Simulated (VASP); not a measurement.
# Li (P6_3/mmc) in VASP: a series of runs

The runs below take Li through single point, relaxation of cell and atoms, with PBEsol.

Everything below comes from runs of VASP 6.6.1. Logs are shortened: lines on timing, memory, paths and dates and some standing lists are left out, and cuts for length are marked.

### 1 The cell of the first run

It takes space group P6_3/mmc (No. 194, hexagonal). The conventional cell has a = 2.844 Å, b = 2.844 Å, c = 4.521 Å, α = 90.00°, β = 90.00°, γ = 120.00°. Within 3.7 Å of Li (site symmetry -6m2) lie 12 Li at 2.79 to 2.84 Å.

This isn't the form of Li at room conditions, which is bcc.

### 2 Single point, PBEsol

Contents of INCAR:

```
SYSTEM = Li
ALGO = Normal ; EDIFF = 1E-6
ENCUT = 750 ; GGA = PS
GGA_COMPAT = .FALSE. ; ISIF = 2
ISMEAR = -1 ; LASPH = .TRUE.
LCHARG = .TRUE. ; LELF = .TRUE.
LREAL = .FALSE. ; LVHAR = .TRUE.
LWAVE = .FALSE. ; NBANDS = 10
NELM = 120 ; PREC = Accurate
SIGMA = 0.1
```

Contents of KPOINTS:

```
k-points
0
G
  8 8 5
  0 0 0
```

Contents of POSCAR:

```
Li
1.0
    2.8440485139      0.0000000000      0.0000000000
   -1.4220242570      2.4630182626      0.0000000000
    0.0000000000      0.0000000000      4.5206108189
Li
2
Direct
    0.3333333333      0.6666666667      0.2500000000
    0.6666666667      0.3333333333      0.7500000000
```

Potentials or basis: VASP PAW PBE potentials, release 64 (Li_sv).

Launch:

```sh
> cat potpaw_PBE.64/Li_sv/POTCAR > POTCAR
> mpirun -np 1 vasp_std > vasp.out
```

OUTCAR:

```text
SYSTEM = Li
   EDIFF = 1E-6
   ENCUT = 750
   GGA = PS
   ISIF = 2
   ISMEAR = -1
   LASPH = .TRUE.
   LREAL = .FALSE.
   NELM = 120
   PREC = Accurate

 ion  position               nearest neighbor table
   1  0.333  0.667  0.250-
   2  0.667  0.333  0.750-

  LATTYP: Found a hexagonal cell.
 ALAT       =     2.8440485139
 C/A-ratio  =     1.5894984902

  Lattice vectors:

 A1 = (   2.8440485139,   0.0000000000,   0.0000000000)
 A2 = (  -1.4220242570,   2.4630182626,   0.0000000000)
 A3 = (   0.0000000000,   0.0000000000,   4.5206108189)

Analysis of symmetry for initial positions (statically):
=====================================================================
 Subroutine PRICEL returns:
 Original cell was already a primitive cell.

 Routine SETGRP: Setting up the symmetry group for a
 hexagonal supercell.

 Subroutine GETGRP returns: Found 24 space group operations
 (whereof 12 operations were pure point group operations)
 out of a pool of 24 trial point group operations.

The static configuration has the point symmetry D_3d.
 The point group associated with its full space group is D_6h.

Analysis of symmetry for dynamics (positions and initial velocities):
=====================================================================
 Subroutine PRICEL returns:
 Original cell was already a primitive cell.

 Routine SETGRP: Setting up the symmetry group for a
 hexagonal supercell.

 Subroutine GETGRP returns: Found 24 space group operations
 (whereof 12 operations were pure point group operations)
 out of a pool of 24 trial point group operations.

The dynamic configuration has the point symmetry D_3d.
 The point group associated with its full space group is D_6h.

 Subroutine INISYM returns: Found 24 space group operations
 (whereof 12 operations are pure point group operations),
 and found     1 'primitive' translations

----------------------------------------------------------------------------------------

                                     Primitive cell

  volume of cell :      31.6666

  direct lattice vectors                    reciprocal lattice vectors
     2.844048514  0.000000000  0.000000000     0.351611442  0.203002961  0.000000000
    -1.422024257  2.463018263  0.000000000     0.000000000  0.406005922  0.000000000
     0.000000000  0.000000000  4.520610819     0.000000000  0.000000000  0.221209045

  length of vectors
     2.844048514  2.844048514  4.520610819     0.406005922  0.406005922  0.221209045
[... 87 lines left out ...]
   ISIF   =      2    stress and relaxation
   ISYM   =      2    0-nonsym 1-usesym 2-fastsym
   POTIM  = 0.5000    time-step for ionic-motion
   TEBEG  =    0.0;   TEEND  =   0.0 temperature during run
   PSTRESS=    0.0 pullay stress
   NELECT =       6.0000    total number of electrons
   NUPDOWN=      -1.0000    fix difference up-down
   EMIN   =  10.00;   EMAX   =-10.00  energy-range for DOS
   EFERMI =   0.00;   METHOD = LEGACY
   ISMEAR =    -1;   SIGMA  =   0.10  broadening in eV -4-tet -1-fermi 0-gaus
   EFERMI_NEDOS =   21; number of points for ismear=-14 and -15
   IALGO  =     38    algorithm
   IMIX   =      4    mixing-type and parameters
     AMIX     =   0.40;   BMIX     =  1.00
     AMIX_MAG =   1.60;   BMIX_MAG =  1.00
  volume/ion in A,a.u.               =      15.83       106.85
  Fermi-wavevector in a.u.,A,eV,Ry     =   0.940282  1.776875 12.029315  0.884130
  Thomas-Fermi vector in A             =   2.067678
   LORBIT       =      0    0 simple, 1 ext, 2 COOP (PROOUT), +10 PAW based schemes
   GGA     = PS    functional components
   LHFCALC =     F    Hartree Fock is set to
   AEXX    =    0.0000 exact exchange contribution
   IVDW    =     0    specifies the selected vdW correction
   LEPSILON=     F    determine dielectric tensor
   LRPA    =     F    only Hartree local field effects (RPA)
 non-spin polarized calculation
  energy-cutoff  :      750.00
  volume of cell :       31.67
 maximum number of plane-waves:      1495
 NGX is ok and might be reduce to    28

 number of electron       5.9999997 magnetization

 Free energy of the ion-electron system (eV)
  ---------------------------------------------------
  ext. energy  EPLUGINS =         0.00000000
  ---------------------------------------------------
  free energy    TOTEN  =        -3.82932101 eV

  energy without entropy =       -3.80052212  energy(sigma->0) =       -3.81492157

 E-fermi :   1.3568     XC(G=0):  -7.6504

 val. band max:        1.3226641300   @ k =   0.5000   0.0000   0.2000
 cond. band min:       1.4327113765   @ k =   0.0000   0.0000   0.0000
 fundamental gap:      0.1100472464
 Fermi energy:         1.3568371157

 k-point     1 :       0.0000    0.0000    0.0000
  band No.  band energies     occupation
      1     -44.1334      2.00000
      2     -44.0795      2.00000
      3      -2.4704      2.00000
      4       1.4327      0.63784
      5       5.4445      0.00000
      6      15.7722      0.00000
      7      15.7722      0.00000
      8      17.4513      0.00000
      9      17.4513      0.00000
     10      19.1177      0.00000
[... 287 lines left out ...]
 k-point    24 :       0.3750    0.0000    0.4000
  band No.  band energies     occupation
      1     -44.0853      2.00000
      2     -44.0773      2.00000
      3       0.6757      1.99780
      4       1.6554      0.09620
      5       6.7752      0.00000
      6       7.8438      0.00000
      7      12.4161      0.00000
      8      12.4920      0.00000
      9      13.8276      0.00000
     10      15.1639      0.00000

 [... further k-points ...]

------------------------ aborting loop because EDIFF is reached ----------------------------------------

  FORCE on cell =-STRESS in cart. coord.  units (eV):
  Direction    XX          YY          ZZ          XY          YZ          ZX
  --------------------------------------------------------------------------------------
  -------------------------------------------------------------------------------------
  Total        0.9598558      0.9598558      0.9465588     -0.0000000      0.0000000      0.0000000
  in kB       48.5640438     48.5640438     47.8912761     -0.0000000      0.0000000      0.0000000
  external PRESSURE =      48.3397879 kB  Pullay stress =       0.0000000 kB

 VOLUME and BASIS-vectors are now :
 -----------------------------------------------------------------------------
  energy-cutoff  :      750.00
  volume of cell :       31.67
      direct lattice vectors                 reciprocal lattice vectors
     2.844048514  0.000000000  0.000000000     0.351611442  0.203002961  0.000000000
    -1.422024257  2.463018263  0.000000000     0.000000000  0.406005922  0.000000000
     0.000000000  0.000000000  4.520610819     0.000000000  0.000000000  0.221209045

 POSITION                                       TOTAL-FORCE (eV/Angst)
 -----------------------------------------------------------------------------------
     -0.00000      1.64201      1.13015         0.000000     -0.000000      0.000000
      1.42202      0.82101      3.39046        -0.000000      0.000000      0.000000
 -----------------------------------------------------------------------------------
    total drift:                                0.000000     -0.000000      0.000000

  FREE ENERGIE OF THE ION-ELECTRON SYSTEM (eV)
  ---------------------------------------------------
  free  energy   TOTEN  =        -3.8293210103 eV

  energy  without entropy=       -3.8005221242  energy(sigma->0) =       -3.81492157
```

OSZICAR:

```text
N       E                     dE             d eps       ncg     rms          rms(c)
DAV:   1     0.224031888547E+02    0.22403E+02   -0.38048E+03   600   0.735E+02
DAV:   2    -0.201526449458E+01   -0.24418E+02   -0.23502E+02   796   0.140E+02
DAV:   3    -0.376175545732E+01   -0.17465E+01   -0.17391E+01   942   0.327E+01
DAV:   4    -0.382861504300E+01   -0.66860E-01   -0.66634E-01   796   0.453E+00
DAV:   5    -0.382896816998E+01   -0.35313E-03   -0.35312E-03   802   0.455E-01    0.346E-01
DAV:   6    -0.382861832026E+01    0.34985E-03   -0.22671E-03   828   0.261E-01    0.207E-01
DAV:   7    -0.382922912975E+01   -0.61081E-03   -0.53613E-03   682   0.410E-01    0.575E-02
DAV:   8    -0.382932463563E+01   -0.95506E-04   -0.64952E-04   832   0.183E-01    0.146E-02
DAV:   9    -0.382932314639E+01    0.14892E-05   -0.12744E-05   770   0.285E-02    0.125E-03
DAV:  10    -0.382932133698E+01    0.18094E-05   -0.58367E-07   736   0.754E-03    0.109E-03
DAV:  11    -0.382932101025E+01    0.32672E-06   -0.58763E-08   376   0.260E-03
   1 F= -.38293210E+01 E0= -.38149216E+01  d E =-.287989E-01
```

stdout:

```text
POSCAR found type information on POSCAR Li
 POSCAR found :  1 types and       2 ions
 scaLAPACK will be used
 -----------------------------------------------------------------------------
|                                                                             |
|                                                                             |
|     You enforced a specific xc type in the INCAR file but a different       |
|     I HOPE YOU KNOW WHAT YOU ARE DOING!                                     |
|                                                                             |
 -----------------------------------------------------------------------------

 LDA part: xc-table for (Slater+PW92), standard interpolation
 POSCAR, INCAR and KPOINTS ok, starting setup
 FFT: planning ... GRIDC
 FFT: planning ... GRID_SOFT
 FFT: planning ... GRID
 WAVECAR not read
 entering main loop
```

Run time: 12 s. Hardware: 1 thread of Intel Xeon 8481C, shared host; peak memory 0.17 GiB.

What came out:

| Quantity | Value |
| --- | --- |
| Free energy | -3.8293 eV |
| Pressure | 4.8 GPa |
| Band gap on the k mesh | zero (bands 3 and 4 overlap by 3.60 eV) |

Levels at points of the mesh, in eV from the Fermi level:
| k point | band 1 | band 2 | band 3 | band 4 | band 5 | band 6 | band 7 | band 8 |
| --- | --- | --- | --- | --- | --- | --- | --- | --- |
| (0.00, 0.00, 0.00) | -45.49 | -45.44 | -3.83 | 0.08 | 4.09 | 14.42 | 14.42 | 16.09 |
| (0.50, 0.00, 0.00) | -45.44 | -45.43 | -0.21 | 1.32 | 5.53 | 6.86 | 7.82 | 9.46 |

Caveat: the cell stands under pressure; the PAW data sets were made with another functional, which shifts forces and pressure a little.

[end of part 1 of 2]

The gap in the log of VASP goes by the Fermi energy; the results here count the filled bands.